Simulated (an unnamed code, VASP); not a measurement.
## Zn3Se: VASP beside the unnamed code

The input INCAR:

```
ALGO     = Normal         # electronic algorithm
EDIFF    = 1E-6           # SCF threshold, eV
EDIFFG   = -0.04          # ionic threshold
ENCUT    = 600            # plane-wave cutoff, eV
GGA      = PE             # functional
IBRION   = 2              # ionic algorithm
ISIF     = 3              # what is computed and relaxed
ISMEAR   = 0              # smearing method
LASPH    = True           # aspherical terms in the spheres
LCHARG   = False          # write CHGCAR
LREAL    = False          # projectors in reciprocal space
LWAVE    = False          # write WAVECAR
NELM     = 80             # most SCF steps
NSW      = 90             # ionic steps
PREC     = Accurate       # precision mode
SIGMA    = 0.1            # smearing width, eV
```

The input KPOINTS:

```
k-points
0
Gamma
  4 4 4
```

The input POSCAR:

```
Zn3Se
1.0
    4.3635173600      0.0000000000      0.0000000000
    0.0000000000      4.3635173600      0.0000000000
    0.0000000000      0.0000000000      4.3635173600
Zn Se
3 1
Direct
    0.0000000000      0.5000000000      0.5000000000
    0.5000000000      0.0000000000      0.5000000000
    0.5000000000      0.5000000000      0.0000000000
    0.5000000000      0.5000000000      0.5000000000
```

Input for the unnamed code:

```yaml
crystal:
  lattice:
    - [4.36351736, 0.0, 0.0]
    - [0.0, 4.36351736, 0.0]
    - [0.0, 0.0, 4.36351736]
  atoms:
    - { symbol: Zn, position: [0.0, 0.5, 0.5] }
    - { symbol: Zn, position: [0.5, 0.0, 0.5] }
    - { symbol: Zn, position: [0.5, 0.5, 0.0] }
    - { symbol: Se, position: [0.5, 0.5, 0.5] }
basis:
  ecutwfc: 420
kpoints:
  mp_grid: { grid: [4, 4, 4] }
hamiltonian:
  xc: pbe
scf:
  occupations: { method: gaussian, width: 0.1 }
  lower_state_search: "off"
output:
  forces: true
  stress: true
  eigenvalues: true
relax:
  adjacent_minimum: "off"
  f_tol: 0.04
  max_steps: 70
  cell: { stress_tol: 0.4 }
```

Alike in both runs: task relaxation of cell and atoms; functional PBE; k mesh 4 × 4 × 4; occupations gaussian, width 0.1 eV; no spin polarisation.

```csv
,VASP,unnamed code
version,VASP 6.6.1,unnamed code
potentials or method,"VASP PAW PBE potentials, release 64 (Zn, Se), cutoff 600 eV","scalar-relativistic, plane waves, PAW"
valence electrons in the cell,42,52
```

VASP gave:

- gap on the k mesh at the Fermi level, each at its own relaxed structure (eV): none
- relaxed volume (Å³/atom): 42.76
- relaxed length of the cell vector where the two differ most in proportion (Å): 5.551

Task: What did the unnamed code give for the same quantities?

Result: gap on the k mesh at the Fermi level, each at its own relaxed structure (eV): none; relaxed volume (Å³/atom): 43.12; relaxed length of the cell vector where the two differ most in proportion (Å): 5.566.

A gap of «none» marks a metal or a gap that the smearing closes. VASP's potentials hold 42 valence electrons a cell and the unnamed code's 52, so a difference there can come from the potentials and not from the codes.

Noted on VASP's run: the volume moved by over 15 %.

Time and hardware:

- unnamed code: 35 s of wall time on 1 thread of an Arm Neoverse V2, started by `dft run input.yaml --threads 1 --pin off --max-ram 2560MiB --backend cpu --events-out ev --progress --plain --runs-dir out`.

Each run was timed once on a host shared with other jobs, which can slow it. The unnamed code's time covers its whole relaxation, of 12 steps. The unnamed code was a development build.
